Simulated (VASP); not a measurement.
Here is a VASP 6.6.1 calculation.

The input INCAR:

```
ALGO = Normal
DIPOL = 0.5 0.5 0.500
EDIFF = 1E-6
EFIELD = -0.1
ENCUT = 520
GGA = PS
IDIPOL = 3
ISIF = 2
ISMEAR = 0
LASPH = True
LCHARG = False
LDIPOL = True
LREAL = False
LWAVE = False
NBANDS = 35
NELM = 60
PREC = Accurate
SIGMA = 0.1
```

Contents of KPOINTS:

```
k-points
0
Gamma
  12 12 1
```

POSCAR

```
Co2PtO4
1.0
    2.8101831225      0.0000000000      0.0000000000
   -1.4050915613      2.4336899734      0.0000000000
    0.0000000000      0.0000000000     22.8253249521
O Co Pt
4 2 1
Direct
    0.0000000000      0.0000000000      0.3285823977
    0.6666666667      0.3333333333      0.4129821504
    0.6666666667      0.3333333333      0.5870178496
    0.3333333333      0.6666666667      0.6714176023
    0.3333333333      0.6666666667      0.3707822740
    0.0000000000      0.0000000000      0.6292177260
    0.6666666667      0.3333333333      0.5000000000
```

Potentials or basis: VASP PAW PBE potentials, release 64 (O, Co, Pt).

Launch:

```bash
$ cat potpaw_PBE.64/O/POTCAR potpaw_PBE.64/Co/POTCAR potpaw_PBE.64/Pt/POTCAR > POTCAR
$ mpirun -np 1 vasp_std > vasp.out
```

(1) Predict the largest force.

(2) Predict the band gap on the k mesh.

## Answers

(1) 1.644 eV/Å.

(2) zero (band 26 reaches -1.35 eV, above the bottom of band 27 at -1.49 eV).

Caveat: the PAW data sets were made with another functional, which shifts forces and pressure a little; spin-orbit coupling is left out, which moves the levels of the heavy elements; the run has no spin polarisation; semilocal functionals often make such compounds metallic where correlation or magnetic order opens a gap, which also shifts bond lengths.

Timing: the PBEsol single point behind this (7 atoms in its input) took 6.1 min (wall time) on one MPI rank of Intel Xeon 6975P-C. The host was shared with other jobs, which can slow a run.
